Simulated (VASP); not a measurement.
# CaI (P-6m2) in VASP: notebook

Runs on CaI. Level: PBE+D4. Tasks: single point.

Program: VASP 6.6.1. These are calculated values, not measurements. Logs are shortened: lines on timing, memory, paths and dates and some standing lists are left out, and cuts for length are marked.

### Step 1. The cell of the first run

The structure is hexagonal, space group P-6m2 (No. 187). Conventional cell: a = 4.110 Å, b = 4.110 Å, c = 4.535 Å, α = 90.00°, β = 90.00°, γ = 120.00°. Ca (site symmetry -6m2) has 6 I at 3.28 Å and 6 Ca at 4.11 Å within 4.3 Å. I (site symmetry -6m2) has 6 Ca at 3.28 Å and 6 I at 4.11 Å within 4.3 Å.

### Step 2. Single point, PBE+D4

The input, INCAR:

```
SYSTEM = CaI
  PREC = Accurate
  ENCUT = 500
  EDIFF = 1E-6
  ISMEAR = -1
  SIGMA = 0.05
  LREAL = .FALSE.
  LASPH = .TRUE.
  NELM = 120
  ALGO = Normal
  ISIF = 2
  LWAVE = .FALSE.
  LCHARG = .FALSE.
  GGA = PE
  IVDW = 13
  NBANDS = 16
  GGA_COMPAT = .FALSE.
```

The input, KPOINTS:

```
Automatic mesh
0
G
  8 8 6
  0 0 0
```

The input, POSCAR:

```
CaI
1.0
    4.1096267857      0.0000000000      0.0000000000
   -2.0548133929      3.5590417268      0.0000000000
    0.0000000000      0.0000000000      4.5351843764
Ca I
1 1
Direct
    0.0000000000      0.0000000000      0.5000000000
    0.6666666667      0.3333333333      0.0000000000
```

Potentials or basis: VASP PAW PBE potentials, release 64 (Ca_sv, I).

Run with:

```sh
cat potpaw_PBE.64/Ca_sv/POTCAR potpaw_PBE.64/I/POTCAR > POTCAR
mpirun -np 1 vasp_std > vasp.out
```

OUTCAR:

```text
SYSTEM = CaI
   PREC = Accurate
   ENCUT = 500
   EDIFF = 1E-6
   ISMEAR = -1
   LREAL = .FALSE.
   LASPH = .TRUE.
   NELM = 120
   ISIF = 2
   GGA = PE
   IVDW = 13

 ion  position               nearest neighbor table
   1  0.000  0.000  0.500-   2 3.28   2 3.28   2 3.28   2 3.28   2 3.28   2 3.28
   2  0.667  0.333  0.000-   1 3.28   1 3.28   1 3.28   1 3.28   1 3.28   1 3.28

  LATTYP: Found a hexagonal cell.
 ALAT       =     4.1096267857
 C/A-ratio  =     1.1035513960

  Lattice vectors:

 A1 = (   4.1096267857,   0.0000000000,   0.0000000000)
 A2 = (  -2.0548133929,   3.5590417268,   0.0000000000)
 A3 = (   0.0000000000,   0.0000000000,   4.5351843764)

Analysis of symmetry for initial positions (statically):
=====================================================================
 Subroutine PRICEL returns:
 Original cell was already a primitive cell.

 Routine SETGRP: Setting up the symmetry group for a
 hexagonal supercell.

 Subroutine GETGRP returns: Found 12 space group operations
 (whereof 12 operations were pure point group operations)
 out of a pool of 24 trial point group operations.

The static configuration has the point symmetry D_3h.

Analysis of symmetry for dynamics (positions and initial velocities):
=====================================================================
 Subroutine PRICEL returns:
 Original cell was already a primitive cell.

 Routine SETGRP: Setting up the symmetry group for a
 hexagonal supercell.

 Subroutine GETGRP returns: Found 12 space group operations
 (whereof 12 operations were pure point group operations)
 out of a pool of 24 trial point group operations.

The dynamic configuration has the point symmetry D_3h.

 Subroutine INISYM returns: Found 12 space group operations
 (whereof 12 operations are pure point group operations),
 and found     1 'primitive' translations

----------------------------------------------------------------------------------------

                                     Primitive cell

  volume of cell :      66.3331

  direct lattice vectors                    reciprocal lattice vectors
     4.109626786  0.000000000  0.000000000     0.243331098  0.140487254  0.000000000
    -2.054813393  3.559041727  0.000000000     0.000000000  0.280974509  0.000000000
     0.000000000  0.000000000  4.535184376     0.000000000  0.000000000  0.220498202

  length of vectors
     4.109626786  4.109627245  4.535184376     0.280974540  0.280974509  0.220498202

  position of ions in fractional coordinates (direct lattice)
     0.000000000  0.000000000  0.500000000
     0.666666667  0.333333333  0.000000000

  ion indices of the primitive-cell ions
   primitive index   ion index
                 1           1
                 2           2

----------------------------------------------------------------------------------------

 KPOINTS: Automatic mesh

Automatic generation of k-mesh.
 Grid dimensions read from file:
 generate k-points for:    8    8    6

 Generating k-lattice:

  Cartesian coordinates                     Fractional coordinates (reciprocal lattice)
     0.030416387  0.017560907  0.000000000     0.125000000  0.000000000  0.000000000
     0.000000000  0.035121814  0.000000000     0.000000000  0.125000000  0.000000000
     0.000000000  0.000000000  0.036749700     0.000000000  0.000000000  0.166666667

  Length of vectors
     0.035121817  0.035121814  0.036749700

  Shift w.r.t. Gamma in fractional coordinates (k-lattice)
     0.000000000  0.000000000  0.000000000

 Subroutine IBZKPT returns following result:
 ===========================================

 Found     40 irreducible k-points:

 Following reciprocal coordinates:
            Coordinates               Weight
  0.000000  0.000000  0.000000      1.000000
  0.125000 -0.000000  0.000000      6.000000
  0.250000 -0.000000  0.000000      6.000000
  0.375000 -0.000000  0.000000      6.000000
  0.500000 -0.000000  0.000000      3.000000
  0.125000  0.125000  0.000000      6.000000
[... 16 lines left out ...]
  0.250000 -0.000000  0.333333     12.000000
  0.375000 -0.000000  0.333333     12.000000
 [... further k-points ...]
   k-points           NKPTS =     40   k-points in BZ     NKDIM =     40   number of bands    NBANDS=     16
   number of dos      NEDOS =    301   number of ions     NIONS =      2
   total plane-waves  NPLWV =  32400
   dimension x,y,z NGX =    30 NGY =   30 NGZ =   36
   dimension x,y,z NGXF=    60 NGYF=   60 NGZF=   72
   ions per type =               1   1
   NGX,Y,Z   is equivalent  to a cutoff of  12.14, 12.14, 13.20 a.u.
   NGXF,Y,Z  is equivalent  to a cutoff of  24.27, 24.27, 26.39 a.u.
 SYSTEM =  CaI
   PREC   = accura    normal or accurate (medium, high low for compatibility)
   ISTART =      0    job   : 0-new  1-cont  2-samecut
   ICHARG =      2    charge: 1-file 2-atom 10-const
   ISPIN  =      1    spin polarized calculation?
   LNONCOLLINEAR =      F non collinear calculations
   LSORBIT =      F    spin-orbit coupling
   LASPH  =      T    aspherical Exc in radial PAW
   ENCUT  =  500.0 eV  36.75 Ry    6.06 a.u.   7.49  7.49  8.27*2*pi/ulx,y,z
   NELM   =    120;   NELMIN=  2; NELMDL= -5     # of ELM steps
   EDIFF  = 0.1E-05   stopping-criterion for ELM
   LREAL  =      F    real-space projection
   EDIFFG = 0.1E-04   stopping-criterion for IOM
   NSW    =      0    number of steps for IOM
   IBRION =     -1    ionic relax: 0-MD 1-quasi-New 2-CG
   NFREE  =      0    steps in history (QN), initial steepest desc. (CG)
   ISIF   =      2    stress and relaxation
   ISYM   =      2    0-nonsym 1-usesym 2-fastsym
   POTIM  = 0.5000    time-step for ionic-motion
   TEBEG  =    0.0;   TEEND  =   0.0 temperature during run
   PSTRESS=    0.0 pullay stress
   NELECT =      17.0000    total number of electrons
   NUPDOWN=      -1.0000    fix difference up-down
   EMIN   =  10.00;   EMAX   =-10.00  energy-range for DOS
   EFERMI =   0.00;   METHOD = LEGACY
   ISMEAR =    -1;   SIGMA  =   0.05  broadening in eV -4-tet -1-fermi 0-gaus
   EFERMI_NEDOS =   21; number of points for ismear=-14 and -15
   IALGO  =     38    algorithm
   IMIX   =      4    mixing-type and parameters
     AMIX     =   0.40;   BMIX     =  1.00
     AMIX_MAG =   1.60;   BMIX_MAG =  1.00
  volume/ion in A,a.u.               =      33.17       223.82
  Fermi-wavevector in a.u.,A,eV,Ry     =   1.039875  1.965078 14.712515  1.081339
  Thomas-Fermi vector in A             =   2.174425
   LORBIT       =      0    0 simple, 1 ext, 2 COOP (PROOUT), +10 PAW based schemes
   GGA     = PE    functional components
   LHFCALC =     F    Hartree Fock is set to
   AEXX    =    0.0000 exact exchange contribution
   IVDW    =    13    specifies the selected vdW correction
   LEPSILON=     F    determine dielectric tensor
   LRPA    =     F    only Hartree local field effects (RPA)
 non-spin polarized calculation
  energy-cutoff  :      500.00
  volume of cell :       66.33
 maximum number of plane-waves:      1709
 NGX is ok and might be reduce to    30

 number of electron      16.9999995 magnetization

 Free energy of the ion-electron system (eV)
  ---------------------------------------------------
  ext. energy  EPLUGINS =         0.00000000
  ---------------------------------------------------
  free energy    TOTEN  =        -5.40408437 eV

  energy without entropy =       -5.38483183  energy(sigma->0) =       -5.39445810

 E-fermi :   5.7909     XC(G=0):  -8.8049

 val. band max:        5.7347277055   @ k =   0.3750  -0.0000   0.1667
 cond. band min:       5.8169203314   @ k =   0.2500   0.1250   0.3333
 fundamental gap:      0.0821926259
 Fermi energy:         5.7909200785

 k-point     1 :       0.0000    0.0000    0.0000
  band No.  band energies     occupation
      1     -36.5486      2.00000
      2     -17.6183      2.00000
      3     -17.5216      2.00000
      4     -17.5216      2.00000
      5      -9.4111      2.00000
      6       0.9633      2.00000
[... 8 lines left out ...]
     15      10.8267      0.00000
     16      11.2383      0.00000

 k-point     2 :       0.1250   -0.0000    0.0000
  band No.  band energies     occupation
      1     -36.5479      2.00000
      2     -17.6164      2.00000
      3     -17.5333      2.00000
      4     -17.5241      2.00000
      5      -9.3397      2.00000
      6       0.9827      2.00000
[... 8 lines left out ...]
     15      10.5276      0.00000
     16      11.6387      0.00000

 k-point     3 :       0.2500   -0.0000    0.0000
  band No.  band energies     occupation
      1     -36.5461      2.00000
      2     -17.6119      2.00000
      3     -17.5613      2.00000
      4     -17.5304      2.00000
      5      -9.1583      2.00000
      6       0.4593      2.00000
[... 8 lines left out ...]
     15      10.6996      0.00000
     16      11.6275      0.00000

 k-point     4 :       0.3750   -0.0000    0.0000
  band No.  band energies     occupation
      1     -36.5443      2.00000
      2     -17.6073      2.00000
      3     -17.5889      2.00000
      4     -17.5366      2.00000
      5      -8.9619      2.00000
      6      -0.3798      2.00000
[... 8 lines left out ...]
     15      10.4303      0.00000
     16      11.3625      0.00000

 k-point     5 :       0.5000   -0.0000    0.0000
  band No.  band energies     occupation
      1     -36.5436      2.00000
      2     -17.6054      2.00000
      3     -17.6002      2.00000
      4     -17.5392      2.00000
      5      -8.8754      2.00000
      6      -0.6926      2.00000
[... 8 lines left out ...]
     15       9.6645      0.00000
     16      11.3900      0.00000

 k-point     6 :       0.1250    0.1250    0.0000
  band No.  band energies     occupation
      1     -36.5466      2.00000
      2     -17.6132      2.00000
      3     -17.5518      2.00000
      4     -17.5298      2.00000
      5      -9.2129      2.00000
      6       0.7948      2.00000
[... 8 lines left out ...]
     15      10.5509      0.00000
     16      11.7963      0.00000

 k-point     7 :       0.2500    0.1250    0.0000
  band No.  band energies     occupation
      1     -36.5449      2.00000
      2     -17.6086      2.00000
      3     -17.5768      2.00000
      4     -17.5389      2.00000
      5      -9.0220      2.00000
      6      -0.0152      2.00000
[... 8 lines left out ...]
     15      10.7945      0.00000
     16      11.2926      0.00000

 k-point     8 :       0.3750    0.1250    0.0000
  band No.  band energies     occupation
      1     -36.5436      2.00000
      2     -17.6054      2.00000
      3     -17.5941      2.00000
      4     -17.5454      2.00000
      5      -8.8772      2.00000
      6      -0.5194      2.00000
[... 8 lines left out ...]
     15      10.1732      0.00000
     16      11.2174      0.00000

 k-point     9 :       0.2500    0.2500    0.0000
  band No.  band energies     occupation
      1     -36.5436      2.00000
      2     -17.6054      2.00000
      3     -17.5857      2.00000
      4     -17.5538      2.00000
      5      -8.8790      2.00000
      6      -0.2644      2.00000
[... 8 lines left out ...]
     15      10.8982      0.00000
     16      10.9831      0.00000
[... 172 lines left out ...]
 k-point    19 :       0.2500    0.2500    0.1667
  band No.  band energies     occupation
      1     -36.5434      2.00000
      2     -17.6111      2.00000
      3     -17.5837      2.00000
      4     -17.5528      2.00000
      5      -8.8639      2.00000
      6      -0.1786      2.00000
[... 8 lines left out ...]
     15       9.8517      0.00000
     16      11.3223      0.00000

 k-point    20 :       0.3750    0.2500    0.1667
  band No.  band energies     occupation
      1     -36.5429      2.00000
      2     -17.6094      2.00000
      3     -17.5847      2.00000
      4     -17.5615      2.00000
      5      -8.8074      2.00000
      6      -0.2055      2.00000
[... 8 lines left out ...]
     15      10.4141      0.00000
     16      11.2614      0.00000

 k-point    21 :       0.0000    0.0000    0.3333
  band No.  band energies     occupation
      1     -36.5480      2.00000
      2     -17.6448      2.00000
      3     -17.5201      2.00000
      4     -17.5201      2.00000
      5      -9.2339      2.00000
      6      -0.5247      2.00000
[... 8 lines left out ...]
     15      10.5278      0.00000
     16      12.2878      0.00000

 k-point    22 :       0.1250   -0.0000    0.3333
  band No.  band energies     occupation
      1     -36.5473      2.00000
      2     -17.6415      2.00000
      3     -17.5309      2.00000
      4     -17.5226      2.00000
      5      -9.1801      2.00000
      6      -0.4150      2.00000
[... 8 lines left out ...]
     15      10.4584      0.00000
     16      11.6905      0.00000

 k-point    23 :       0.2500   -0.0000    0.3333
  band No.  band energies     occupation
      1     -36.5456      2.00000
      2     -17.6337      2.00000
      3     -17.5570      2.00000
      4     -17.5285      2.00000
      5      -9.0436      2.00000
      6      -0.1416      2.00000
[... 8 lines left out ...]
     15      10.2938      0.00000
     16      11.7944      0.00000

 k-point    24 :       0.3750   -0.0000    0.3333
  band No.  band energies     occupation
      1     -36.5438      2.00000
      2     -17.6257      2.00000
      3     -17.5828      2.00000
      4     -17.5345      2.00000
      5      -8.8965      2.00000
      6      -0.1279      2.00000
[... 8 lines left out ...]
     15      10.0824      0.00000
     16      11.1740      0.00000

 [... further k-points ...]

------------------------ aborting loop because EDIFF is reached ----------------------------------------

  DFT-D4 for vdW energy calculation

  Edisp (eV):   -0.64174

  FORCE on cell =-STRESS in cart. coord.  units (eV):
  Direction    XX          YY          ZZ          XY          YZ          ZX
  --------------------------------------------------------------------------------------
  -------------------------------------------------------------------------------------
  Total      -0.44657    -0.44657    -0.24611     0.00000     0.00000    -0.00000
  in kB     -10.78634   -10.78635    -5.94435     0.00000     0.00000    -0.00000
  external pressure =       -9.17 kB  Pullay stress =        0.00 kB

 VOLUME and BASIS-vectors are now :
 -----------------------------------------------------------------------------
  energy-cutoff  :      500.00
  volume of cell :       66.33
      direct lattice vectors                 reciprocal lattice vectors
     4.109626786  0.000000000  0.000000000     0.243331098  0.140487254  0.000000000
    -2.054813393  3.559041727  0.000000000     0.000000000  0.280974509  0.000000000
     0.000000000  0.000000000  4.535184376     0.000000000  0.000000000  0.220498202

 POSITION                                       TOTAL-FORCE (eV/Angst)
 -----------------------------------------------------------------------------------
      0.00000      0.00000      2.26759         0.000000     -0.000000      0.000000
      2.05481      1.18635      0.00000         0.000000      0.000000      0.000000
 -----------------------------------------------------------------------------------
    total drift:                               -0.000000     -0.000003      0.000000

  FREE ENERGIE OF THE ION-ELECTRON SYSTEM (eV)
  ---------------------------------------------------
  free  energy   TOTEN  =        -6.0458265431 eV

  energy  without entropy=       -6.0265740047  energy(sigma->0) =       -6.03620027
```

Run time: 70 s. Hardware: 1 thread of Intel Xeon 8481C, shared host; peak memory 0.2 GiB.

What came out:

| Quantity | Value |
| --- | --- |
| Free energy | -6.0458 eV |
| Pressure | -0.9 GPa |
| Band gap on the k mesh | zero (an odd number of electrons rules out a gap without spin polarisation) |
| Dispersion energy per atom | -0.321 eV |

Stress tensor (GPa, compression positive):
```
-1.08  0.00  0.00
 0.00 -1.08  0.00
 0.00  0.00 -0.59
```

Caveat: spin-orbit coupling is left out, which moves the levels of the heavy elements; an odd number of electrons without spin polarisation forces a metal; a magnetic or distorted state may lie lower.

[end of part 1 of 2]

The gap in the log of VASP goes by the Fermi energy; the results here count the filled bands.